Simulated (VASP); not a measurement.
## Ta4C3: single point with PBEsol

Crystal: Ta4C3.

```xyz
7
Lattice="4.4026 0.0000 0.0000 0.0000 4.4026 0.0000 0.0000 0.0000 4.4026" Properties=species:S:1:pos:R:3 pbc="T T T"
Ta   -0.0150    2.2013    2.2013
Ta    2.2052    0.0000    2.2013
Ta    2.2052    2.2013    0.0000
Ta    0.0064    0.0000    0.0000
C     2.2042    0.0000    0.0000
C     0.0035    2.2013    0.0000
C     0.0035    0.0000    2.2013
```

This cell differs from its parent crystal: atoms displaced along a vibrational mode.

* Program: VASP 6.6.1
* Task: single point
* Functional: PBEsol
* Potentials or basis: VASP PAW PBE potentials, release 64 (Ta_pv, C)
* Cutoff: 520 eV
* k mesh: 10 × 10 × 10
* Occupations: gaussian, width 0.15 eV
* Spin: no spin polarisation
* Dipole correction: no
* Further INCAR settings: ALGO = Normal; EDIFF = 1e-06; NBANDS = 37

```json
{"Pressure": "0.7 GPa", "Largest force": "0.121 eV/Å", "Band gap on the k mesh": "zero (bands 28 and 29 overlap by 1.01 eV)"}
```

Forces on the atoms (eV/Å):
```
Ta   0.121  0.000  0.000
Ta  -0.032  0.000  0.000
Ta  -0.032  0.000  0.000
Ta  -0.053  0.000  0.000
C   -0.001  0.000  0.000
C   -0.002  0.000  0.000
C   -0.002  0.000  0.000
```

Levels at points of the mesh, in eV from the Fermi level:
| k point | band 26 | band 27 | band 28 | band 29 | band 30 | band 31 |
| --- | --- | --- | --- | --- | --- | --- |
| (0.00, 0.00, 0.00) | -0.56 | -0.56 | -0.56 | -0.55 | -0.55 | -0.55 |
| (0.50, 0.00, 0.00) | -1.92 | -1.92 | 0.28 | 0.28 | 0.83 | 2.02 |
| (0.00, 0.50, 0.00) | -1.92 | -1.92 | 0.28 | 0.28 | 0.83 | 2.02 |
| (0.50, 0.50, 0.00) | -1.73 | -0.36 | -0.36 | 1.75 | 1.80 | 1.81 |
| (0.00, 0.50, 0.50) | -1.71 | -0.36 | -0.36 | 1.75 | 1.80 | 1.80 |
| (0.50, 0.50, 0.50) | -1.09 | -1.09 | -0.03 | 3.40 | 3.40 | 3.40 |

It took 5.7 min on 1 thread of Intel(R) Xeon(R) Platinum 8488C (Sapphire Rapids), on a shared host, peak memory 0.41 GiB.

Caveat: the cell differs from its parent crystal (atoms displaced along a vibrational mode); the PAW data sets were made with another functional, which shifts forces and pressure a little; spin-orbit coupling is left out, which moves the levels of the heavy elements.
